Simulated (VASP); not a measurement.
# VAu in VASP: notebook

VAu is run at these levels: PBEsol; tasks: single point.

All numbers are computed with VASP 6.6.1; they aren't measurements. Logs are shortened: lines on timing, memory, paths and dates and some standing lists are left out, and cuts for length are marked.

## Step 1: The cell of the first run

It takes space group R3m (No. 160, trigonal). The conventional cell has a = 2.761 Å, b = 2.761 Å, c = 13.706 Å, α = 90.00°, β = 90.00°, γ = 120.00°. Within 3.6 Å of V (site symmetry 3m) lie 6 Au at 2.72 to 2.85 Å and 6 V at 2.76 Å. Au (site symmetry 3m) has 6 V at 2.72 to 2.85 Å and 6 Au at 2.76 Å within 3.6 Å.

## Step 2: Single point, PBEsol, collinear spin, ferromagnetic start (atom 1 (V) moved 0.08 Å along z)

INCAR

```
PREC = Accurate ; ENCUT = 520
EDIFF = 1E-7 ; ISMEAR = 0
SIGMA = 0.05 ; LREAL = False
LASPH = True ; NELM = 150
ALGO = Normal ; ISIF = 2
LWAVE = False ; LCHARG = False
ISPIN = 2 ; MAGMOM = 0.05 0
LORBIT = 11 ; LMAXMIX = 4
GGA = PS ; NBANDS = 23
```

KPOINTS

```
Automatic mesh
0
Gamma
  14 14 14
```

POSCAR

```
VAu
1.0
    1.3802760729      0.7969027622      4.5685450492
   -1.3802760729      0.7969027622      4.5685450492
    0.0000000000     -1.5938055245      4.5685450492
V Au
1 1
Direct
    0.5058370152      0.5058370152      0.5058370152
    0.0000000000      0.0000000000      0.0000000000
```

Potentials or basis: VASP PAW PBE potentials, release 64 (V_sv, Au).

On the command line:

```
$ cat potpaw_PBE.64/V_sv/POTCAR potpaw_PBE.64/Au/POTCAR > POTCAR
$ mpirun -np 1 vasp_std > vasp.out
```

OUTCAR:

```text
PREC = Accurate
   ENCUT = 520
   EDIFF = 1E-7
   ISMEAR = 0
   LREAL = False
   LASPH = True
   NELM = 150
   ISIF = 2
   ISPIN = 2
   LORBIT = 11
   GGA = PS

 ion  position               nearest neighbor table
   1  0.506  0.506  0.506-   2 2.72   2 2.72   2 2.72   2 2.85   2 2.85   2 2.85
   2  0.000  0.000  0.000-   1 2.72   1 2.72   1 2.72   1 2.85   1 2.85   1 2.85

  LATTYP: Found a trigonal (rhomboedric) cell.
 ALAT       =     4.8385762282
 COS(alpha) =     0.8372478480

  Lattice vectors:

 A1 = (   1.3802760729,   0.7969027622,   4.5685450492)
 A2 = (  -1.3802760729,   0.7969027622,   4.5685450492)
 A3 = (   0.0000000000,  -1.5938055245,   4.5685450492)

Analysis of symmetry for initial positions (statically):
=====================================================================
 Subroutine PRICEL returns:
 Original cell was already a primitive cell.

 Routine SETGRP: Setting up the symmetry group for a
 trigonal (rhombohedral) supercell.

 Subroutine GETGRP returns: Found  6 space group operations
 (whereof  6 operations were pure point group operations)
 out of a pool of 12 trial point group operations.

The static configuration has the point symmetry C_3v.

Analysis of symmetry for dynamics (positions and initial velocities):
=====================================================================
 Subroutine PRICEL returns:
 Original cell was already a primitive cell.

 Routine SETGRP: Setting up the symmetry group for a
 trigonal (rhombohedral) supercell.

 Subroutine GETGRP returns: Found  6 space group operations
 (whereof  6 operations were pure point group operations)
 out of a pool of 12 trial point group operations.

The dynamic configuration has the point symmetry C_3v.

Analysis of structural, dynamic, and magnetic symmetry:
=====================================================================
 Subroutine PRICEL returns:
 Original cell was already a primitive cell.

 Routine SETGRP: Setting up the symmetry group for a
 trigonal (rhombohedral) supercell.

 Subroutine GETGRP returns: Found  6 space group operations
 (whereof  6 operations were pure point group operations)
 out of a pool of 12 trial point group operations.

The overall configuration has the point symmetry C_3v.

 Subroutine INISYM returns: Found  6 space group operations
 (whereof  6 operations are pure point group operations),
 and found     1 'primitive' translations

----------------------------------------------------------------------------------------

                                     Primitive cell

  volume of cell :      30.1509

  direct lattice vectors                    reciprocal lattice vectors
     1.380276073  0.796902762  4.568545049     0.362246372  0.209143040  0.072962689
    -1.380276073  0.796902762  4.568545049    -0.362246372  0.209143040  0.072962689
     0.000000000 -1.593805525  4.568545049     0.000000000 -0.418286081  0.072962689

  length of vectors
     4.838576228  4.838576228  4.838576228     0.424601931  0.424601931  0.424601931

  position of ions in fractional coordinates (direct lattice)
     0.505837015  0.505837015  0.505837015
     0.000000000  0.000000000  0.000000000

  ion indices of the primitive-cell ions
   primitive index   ion index
                 1           1
                 2           2

----------------------------------------------------------------------------------------

 KPOINTS: Automatic mesh

Automatic generation of k-mesh.
 Grid dimensions read from file:
 generate k-points for:   14   14   14

 Generating k-lattice:

  Cartesian coordinates                     Fractional coordinates (reciprocal lattice)
     0.025874741  0.014938789  0.005211621     0.071428571  0.000000000  0.000000000
    -0.025874741  0.014938789  0.005211621     0.000000000  0.071428571  0.000000000
     0.000000000 -0.029877577  0.005211621     0.000000000  0.000000000  0.071428571

  Length of vectors
     0.030328709  0.030328709  0.030328709

  Shift w.r.t. Gamma in fractional coordinates (k-lattice)
     0.000000000  0.000000000  0.000000000

 Subroutine IBZKPT returns following result:
 ===========================================

 Found    288 irreducible k-points:

 Following reciprocal coordinates:
            Coordinates               Weight
  0.000000  0.000000  0.000000      1.000000
  0.071429 -0.000000 -0.000000      6.000000
  0.142857  0.000000 -0.000000      6.000000
  0.214286 -0.000000 -0.000000      6.000000
  0.285714  0.000000  0.000000      6.000000
  0.357143  0.000000 -0.000000      6.000000
[... 16 lines left out ...]
  0.214286  0.142857 -0.000000     12.000000
  0.285714  0.142857  0.000000     12.000000
 [... further k-points ...]
   k-points           NKPTS =    288   k-points in BZ     NKDIM =    288   number of bands    NBANDS=     23
   number of dos      NEDOS =    301   number of ions     NIONS =      2
   total plane-waves  NPLWV =  46656
   dimension x,y,z NGX =    36 NGY =   36 NGZ =   36
   dimension x,y,z NGXF=    72 NGYF=   72 NGZF=   72
   ions per type =               1   1
   NGX,Y,Z   is equivalent  to a cutoff of  12.37, 12.37, 12.37 a.u.
   NGXF,Y,Z  is equivalent  to a cutoff of  24.74, 24.74, 24.74 a.u.
 SYSTEM =  unknown system
   PREC   = accura    normal or accurate (medium, high low for compatibility)
   ISTART =      0    job   : 0-new  1-cont  2-samecut
   ICHARG =      2    charge: 1-file 2-atom 10-const
   ISPIN  =      2    spin polarized calculation?
   LNONCOLLINEAR =      F non collinear calculations
   LSORBIT =      F    spin-orbit coupling
   LASPH  =      T    aspherical Exc in radial PAW
   ENCUT  =  520.0 eV  38.22 Ry    6.18 a.u.   9.00  9.00  9.00*2*pi/ulx,y,z
   NELM   =    150;   NELMIN=  2; NELMDL= -5     # of ELM steps
   EDIFF  = 0.1E-06   stopping-criterion for ELM
   LREAL  =      F    real-space projection
   EDIFFG = 0.1E-05   stopping-criterion for IOM
   NSW    =      0    number of steps for IOM
   IBRION =     -1    ionic relax: 0-MD 1-quasi-New 2-CG
   NFREE  =      0    steps in history (QN), initial steepest desc. (CG)
   ISIF   =      2    stress and relaxation
   ISYM   =      2    0-nonsym 1-usesym 2-fastsym
   POTIM  = 0.5000    time-step for ionic-motion
   TEBEG  =    0.0;   TEEND  =   0.0 temperature during run
   PSTRESS=    0.0 pullay stress
   NELECT =      24.0000    total number of electrons
   NUPDOWN=      -1.0000    fix difference up-down
   EMIN   =  10.00;   EMAX   =-10.00  energy-range for DOS
   EFERMI =   0.00;   METHOD = LEGACY
   ISMEAR =     0;   SIGMA  =   0.05  broadening in eV -4-tet -1-fermi 0-gaus
   EFERMI_NEDOS =   21; number of points for ismear=-14 and -15
   IALGO  =     38    algorithm
   IMIX   =      4    mixing-type and parameters
     AMIX     =   0.40;   BMIX     =  1.00
     AMIX_MAG =   1.60;   BMIX_MAG =  1.00
  volume/ion in A,a.u.               =      15.08       101.73
  Fermi-wavevector in a.u.,A,eV,Ry     =   1.517208  2.867107 31.319520  2.301920
  Thomas-Fermi vector in A             =   2.626494
   LORBIT       =     11    0 simple, 1 ext, 2 COOP (PROOUT), +10 PAW based schemes
   GGA     = PS    functional components
   LHFCALC =     F    Hartree Fock is set to
   AEXX    =    0.0000 exact exchange contribution
   IVDW    =     0    specifies the selected vdW correction
   LEPSILON=     F    determine dielectric tensor
   LRPA    =     F    only Hartree local field effects (RPA)
 spin polarized calculation
 Gauss-broadening in eV      SIGMA  =   0.05
  energy-cutoff  :      520.00
  volume of cell :       30.15
 maximum number of plane-waves:       827
   NGX = 17   NGY = 17   NGZ = 17

 number of electron      24.0000001 magnetization       0.0027731

 Free energy of the ion-electron system (eV)
  ---------------------------------------------------
  ext. energy  EPLUGINS =         0.00000000
  ---------------------------------------------------
  free energy    TOTEN  =       -13.20513477 eV

  energy without entropy =      -13.20142399  energy(sigma->0) =      -13.20327938

 E-fermi :  10.1695     XC(G=0): -13.0428

 val. band max:       10.1641870958   @ k =   0.4286   0.2857   0.2857
 cond. band min:      10.1697898385   @ k =  -0.3571   0.2143   0.0714
 fundamental gap:      0.0056027427
 Fermi energy:        10.1695371645

 spin component 1

 k-point     1 :       0.0000    0.0000    0.0000
  band No.  band energies     occupation
      1     -53.9010      1.00000
      2     -28.0028      1.00000
      3     -27.4837      1.00000
      4     -27.4837      1.00000
      5       0.3068      1.00000
      6       3.2334      1.00000
[... 15 lines left out ...]
     22      30.3397      0.00000
     23      30.4403      0.00000

 k-point     2 :       0.0714   -0.0000   -0.0000
  band No.  band energies     occupation
      1     -53.8969      1.00000
      2     -27.9993      1.00000
      3     -27.5093      1.00000
      4     -27.4896      1.00000
      5       0.4967      1.00000
      6       3.3307      1.00000
[... 564 lines left out ...]
 k-point    24 :       0.2857    0.1429    0.0000
  band No.  band energies     occupation
      1     -53.8600      1.00000
      2     -27.9674      1.00000
      3     -27.7218      1.00000
      4     -27.5561      1.00000
      5       2.3751      1.00000
      6       4.1202      1.00000
[... 15 lines left out ...]
     22      29.2969      0.00000
     23      30.1469      0.00000

 [... further k-points ...]

 spin component 2

 k-point     1 :       0.0000    0.0000    0.0000
  band No.  band energies     occupation
      1     -53.8989      1.00000
      2     -28.0010      1.00000
      3     -27.4816      1.00000
      4     -27.4816      1.00000
      5       0.3071      1.00000
      6       3.2339      1.00000
[... 15 lines left out ...]
     22      30.3408      0.00000
     23      30.4410      0.00000

 k-point     2 :       0.0714   -0.0000   -0.0000
  band No.  band energies     occupation
      1     -53.8949      1.00000
      2     -27.9974      1.00000
      3     -27.5072      1.00000
      4     -27.4875      1.00000
      5       0.4971      1.00000
      6       3.3311      1.00000
[... 564 lines left out ...]
 k-point    24 :       0.2857    0.1429    0.0000
  band No.  band energies     occupation
      1     -53.8580      1.00000
      2     -27.9656      1.00000
      3     -27.7197      1.00000
      4     -27.5540      1.00000
      5       2.3755      1.00000
      6       4.1205      1.00000
[... 15 lines left out ...]
     22      29.2976      0.00000
     23      30.1474      0.00000

 [... further k-points ...]
[... 5 lines left out ...]
  --------------------------------------------------------------------------------------
  -------------------------------------------------------------------------------------
  Total        0.0624991      0.0624991      0.1493370     -0.0000000     -0.0000000      0.0000000
  in kB        3.3211126      3.3211126      7.9355619     -0.0000000     -0.0000000      0.0000000
  external PRESSURE =       4.8592623 kB  Pullay stress =       0.0000000 kB

 VOLUME and BASIS-vectors are now :
 -----------------------------------------------------------------------------
  energy-cutoff  :      520.00
  volume of cell :       30.15
      direct lattice vectors                 reciprocal lattice vectors
     1.380276073  0.796902762  4.568545049     0.362246372  0.209143040  0.072962689
    -1.380276073  0.796902762  4.568545049    -0.362246372  0.209143040  0.072962689
     0.000000000 -1.593805525  4.568545049     0.000000000 -0.418286081  0.072962689

 POSITION                                       TOTAL-FORCE (eV/Angst)
 -----------------------------------------------------------------------------------
      0.00000     -0.00000      6.93282         0.000000      0.000000     -0.602447
      0.00000      0.00000      0.00000         0.000000     -0.000000      0.602447
 -----------------------------------------------------------------------------------
    total drift:                                0.000000     -0.000000      0.000333

  FREE ENERGIE OF THE ION-ELECTRON SYSTEM (eV)
  ---------------------------------------------------
  free  energy   TOTEN  =       -13.2051347722 eV

  energy  without entropy=      -13.2014239895  energy(sigma->0) =      -13.20327938

 total charge

# of ion       s       p       d       tot
------------------------------------------
    1        2.288   6.177   2.996  11.461
    2        0.653   0.555   8.637   9.844
--------------------------------------------------
tot          2.940   6.732  11.633  21.305

 magnetization (x)

# of ion       s       p       d       tot
------------------------------------------
    1        0.000   0.000   0.002   0.002
    2       -0.000   0.000   0.000   0.000
--------------------------------------------------
tot          0.000   0.000   0.002   0.002
```

It took 9.7 min on 1 thread of Intel Xeon Platinum 8259CL at 2.50GHz (Skylake/Cascade Lake), shared host; peak memory 0.47 GiB.

Results:

```yaml
Free_energy: -13.2051 eV
Pressure: 0.5 GPa
Largest_force: 0.602 eV/Å
Band_gap_on_the_k_mesh: zero (filled and empty bands overlap)
Net_moment: 0.00 μB per cell
Valence_electrons_inside_the_program's_atomic_spheres: V 11.46; Au 9.84
```

Forces on the atoms (eV/Å):
```
V    0.000  0.000 -0.602
Au   0.000  0.000  0.602
```

Caveat: the cell differs from its parent crystal (atom 1 (V) moved 0.08 Å along z); the PAW data sets were made with another functional, which shifts forces and pressure a little; spin-orbit coupling is left out, which moves the levels of the heavy elements.

## Step 3: Single point, PBEsol, collinear spin, ferromagnetic start (volume scaled by 0.980)

INCAR

```
SYSTEM = VAu
ALGO = Normal
EDIFF = 1E-6
ENCUT = 520
GGA = PS
ISIF = 2
ISMEAR = 0
ISPIN = 2
LASPH = .True.
LCHARG = .False.
LMAXMIX = 4
LORBIT = 11
LREAL = .False.
LWAVE = .False.
MAGMOM = 0.05 0
NBANDS = 23
NELM = 150
PREC = Accurate
SIGMA = 0.05
```

KPOINTS

```
k-points
0
Gamma
  14 14 14
  0 0 0
```

POSCAR

```
VAu
1.0
    1.3710121960      0.7915542604      4.5378827492
   -1.3710121960      0.7915542604      4.5378827492
    0.0000000000     -1.5831085208      4.5378827492
V Au
1 1
Direct
    0.5000000000      0.5000000000      0.5000000000
    0.0000000000      0.0000000000      0.0000000000
```

Potentials or basis: VASP PAW PBE potentials, release 64 (V_sv, Au).

On the command line:

```
$ cat potpaw_PBE.64/V_sv/POTCAR potpaw_PBE.64/Au/POTCAR > POTCAR
$ mpirun -np 1 vasp_std > vasp.out
```

Run time: 4.8 min. Hardware: 1 thread of Intel Xeon 6975P-C (Granite Rapids), shared host; peak memory 0.46 GiB.

It converged, with:

```yaml
Free_energy: -13.2215 eV
Pressure: 4.0 GPa
Band_gap_on_the_k_mesh: zero (filled and empty bands overlap)
Net_moment: 0.00 μB per cell
Valence_electrons_inside_the_program's_atomic_spheres: V 11.49; Au 9.87
```

Levels at points of the mesh, in eV from the Fermi level:
Spin up:
```csv
k point,band 10,band 11,band 12,band 13,band 14,band 15
"(0.00, 0.00, 0.00)",-3.74,-1.84,-0.87,0.48,0.48,1.86
"(0.50, 0.00, 0.00)",-2.28,-2.09,-0.96,0.90,1.91,2.82
"(0.50, 0.50, 0.00)",-1.62,-0.83,-0.01,1.66,1.78,1.86
"(0.50, 0.50, 0.50)",-3.55,-3.55,-1.24,0.25,0.25,1.53
```
Spin down:
| k point | band 10 | band 11 | band 12 | band 13 | band 14 | band 15 |
| --- | --- | --- | --- | --- | --- | --- |
| (0.00, 0.00, 0.00) | -3.74 | -1.84 | -0.87 | 0.48 | 0.48 | 1.86 |
| (0.50, 0.00, 0.00) | -2.28 | -2.09 | -0.96 | 0.90 | 1.91 | 2.82 |
| (0.50, 0.50, 0.00) | -1.62 | -0.83 | -0.01 | 1.66 | 1.78 | 1.87 |
| (0.50, 0.50, 0.50) | -3.55 | -3.55 | -1.23 | 0.25 | 0.25 | 1.54 |

Caveat: the PAW data sets were made with another functional, which shifts forces and pressure a little; spin-orbit coupling is left out, which moves the levels of the heavy elements.
